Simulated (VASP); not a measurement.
Runs of VASP 6.6.1 on MnO2. The structure is that of space group R-3m (No. 166), or close to it. The cells are those of the table. 

```tsv
task	potentials or basis	cell	cutoff (eV)	second run	gap on the mesh (eV)	pressure (GPa)	moment (μB)	relaxed volume (Å³/atom)	largest force (eV/Å)
single point	VASP PAW PBE potentials, release 64 (Mn_sv, O)	a = 2.915, b = 2.915, c = 4.933 Å, angles 107.0, 107.0, 60.0°, 3 atoms	600	valence_matched	1.07	-10.0	3.00	-	0.73
relaxation of cell and atoms	VASP PAW PBE potentials, release 64 (Mn_sv, O)	relaxed from a = 2.915, b = 2.915, c = 4.933 Å, angles 107.0, 107.0, 60.0°, 3 atoms	600	valence_matched	0.88	-0.1	3.00	(a)	0.01
relaxation of cell and atoms	VASP PAW PBE potentials, release 64 (Mn_pv, O)	relaxed from a = 2.915, b = 2.915, c = 4.933 Å, angles 107.0, 107.0, 60.0°, 3 atoms	600	-	0.90	-0.3	3.00	10.99	0.04
single point	VASP PAW PBE potentials, release 64 (Mn_pv, O)	a = 2.915, b = 2.915, c = 4.933 Å, angles 107.0, 107.0, 60.0°, 3 atoms	520	-	(b)	-8.0	3.00	-	0.64
single point	VASP PAW PBE potentials, release 64 (Mn_pv, O)	a = 2.869, b = 2.869, c = 4.917 Å, angles 106.8, 106.8, 60.0°, 3 atoms	520	-	0.88	1.1	3.00	-	0.13
```

Alike in all rows: level PBE+D3(BJ); spin collinear, ferromagnetic start; k mesh 8 × 8 × 4; smearing gaussian 0.1 eV.

Task: Fill in the values left out.

Result: (a) 10.68; (b) 1.04.

Caveats: a cell with one magnetic atom can't hold antiferromagnetic order, which such compounds often take; the relaxation stopped at a loose force limit of 0.05 eV/Å, so its end isn't a converged minimum (some runs).

A k mesh can miss the band edges.

The runs don't all hold the same shells in valence.

Wall-clock times with 3 atoms in the input: PBE+D3(BJ) single point (3 runs), 99 s to 2.3 min each; PBE+D3(BJ) cell relaxation (2 runs), 2.8 to 4.7 min each. They ran on one MPI rank of various Intel Xeon processors. Launch command: `mpirun -np 1 vasp_std > vasp.out`. This isn't a like-for-like benchmark. The hosts were shared, so the times are rough.
